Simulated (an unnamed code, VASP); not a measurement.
**Two plane-wave programs on KBr**

```
CELL_PARAMETERS angstrom
4.04350 0.00000 0.00000
0.00000 4.04350 0.00000
0.00000 0.00000 4.04350
ATOMIC_POSITIONS crystal
K 0.00000 0.00000 0.00000
Br 0.50000 0.50000 0.43817
```

Change from the starting cell: all Br atoms moved -0.250 Å, as atom 2 along Cartesian [0 0 1].

Alike in both runs: task single point; functional PBEsol; k mesh 6 × 6 × 6; occupations gaussian, width 0.05 eV; no spin polarisation.

|  | VASP | unnamed code |
| --- | --- | --- |
| version | VASP 6.6.1 | unnamed code |
| potentials or method | VASP PAW PBE potentials, release 64 (K_sv, Br) | scalar-relativistic, plane waves, PAW |
| plane-wave cutoff (eV) | 520 | 420 |
| valence electrons in the cell | 16 | 16 |

The unnamed code gave:

| Property | Result |
| --- | --- |
| gap on the k mesh at the Fermi level (eV) | 3.73 |
| least direct gap on the mesh (eV) | 3.99 |
| pressure (GPa) | -1.0 |
| rms of the force components (eV/Å) | 0.062 |

Estimate VASP's values.

gap on the k mesh at the Fermi level (eV): 3.72; least direct gap on the mesh (eV): 3.99; pressure (GPa): -1.0; rms of the force components (eV/Å): 0.063.

VASP's potentials were made for PBE, not for PBEsol. Atom by atom the forces differ by 0.002 eV/Å (rms over components).
